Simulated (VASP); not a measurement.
The system is GaN.

```
Ga N
1.0
     3.18900    0.00000    0.00000
    -1.59450    2.76176    0.00000
     0.00000    0.00000    5.18500
Ga N
2 2
Direct
  0.33333 0.66667 0.00000
  0.66667 0.33333 0.50000
  0.33333 0.66667 0.37700
  0.66667 0.33333 0.87700
```

- Program: VASP 6.6.1
- Task: relaxation of cell and atoms
- Functional: PBE
- Potentials or basis: VASP PAW PBE potentials, release 64 (Ga_d, N)
- Cutoff: 600 eV
- k mesh: 8 × 8 × 5
- Occupations: gaussian, width 0.01 eV
- Spin: no spin polarisation

At the start: pressure 5.3 GPa; volume 11.42 Å³/atom.

Question: How do energy, volume and symmetry change on relaxing?

Answer: Over 32 steps the energy falls by 5.5 meV/atom and the volume is 11.76 Å³/atom (+3.0 %); space group P6_3mc (No. 186, to 0.1 Å) before and after.

The path:
| step | energy change (eV) | largest force (eV/Å) | pressure (GPa) | volume (Å³) |
| --- | --- | --- | --- | --- |
| 1 | 0.0000 | 0.0012 | 5.31 | 45.67 |
| 2 | -0.0068 | 0.0089 | -3.96 | 48.21 |
| 3 | -0.0220 | 0.0067 | 0.01 | 47.03 |
| 4 | -0.0220 | 0.0068 | -0.49 | 47.05 |
| 5 | -0.0216 | 0.0073 | 0.73 | 46.83 |
| 6 | -0.0220 | 0.0070 | 0.07 | 47.00 |
| 7 | -0.0220 | 0.0079 | -0.01 | 47.00 |
| 8 | -0.0220 | 0.0068 | 0.04 | 47.00 |
| 9 | -0.0221 | 0.0050 | 0.06 | 47.00 |
| 10 | -0.0221 | 0.0043 | 0.06 | 47.00 |
| 11 | -0.0221 | 0.0002 | -0.10 | 47.03 |
| 12 | -0.0221 | 0.0020 | 0.02 | 47.02 |
| 13 | -0.0221 | 0.0000 | 0.01 | 47.02 |
| 14 | -0.0221 | 0.0007 | -0.01 | 47.02 |
| 15 | -0.0221 | 0.0023 | -0.01 | 47.02 |
| 16 | -0.0221 | 0.0019 | -0.01 | 47.02 |
| 17 | -0.0221 | 0.0005 | 0.00 | 47.02 |
| 18 | -0.0221 | 0.0015 | 0.02 | 47.02 |
| 19 | -0.0221 | 0.0005 | -0.01 | 47.02 |
| 20 | -0.0221 | 0.0007 | 0.01 | 47.02 |
| 21 | -0.0221 | 0.0001 | 0.00 | 47.02 |
| 22 | -0.0221 | 0.0008 | 0.01 | 47.02 |
| 23 | -0.0221 | 0.0005 | 0.03 | 47.02 |
| 24 | -0.0221 | 0.0011 | 0.00 | 47.02 |
| 25 | -0.0221 | 0.0011 | 0.00 | 47.02 |
| 26 | -0.0221 | 0.0010 | -0.02 | 47.02 |
| 27 | -0.0221 | 0.0005 | 0.00 | 47.02 |
| 28 | -0.0221 | 0.0017 | 0.01 | 47.02 |
| 29 | -0.0221 | 0.0010 | 0.01 | 47.02 |
| 30 | -0.0221 | 0.0015 | -0.01 | 47.02 |
| 31 | -0.0221 | 0.0003 | 0.01 | 47.02 |
| 32 | -0.0221 | 0.0003 | 0.00 | 47.02 |

Final structure:
```
Ga N
1.0
     3.21800    0.00000    0.00000
    -1.60900    2.78687    0.00000
     0.00000    0.00000    5.24318
Ga N
2 2
Direct
  0.33333 0.66667 0.00015
  0.66667 0.33333 0.50015
  0.33333 0.66667 0.37685
  0.66667 0.33333 0.87685
```

Cost: the PBE cell relaxation behind this (4 atoms in its input) took 3.3 min on one MPI rank of AMD EPYC 9R45 (Zen 5). The command was `mpirun -np 1 vasp_std > vasp.out`. The host was shared with other jobs, which can slow a run.
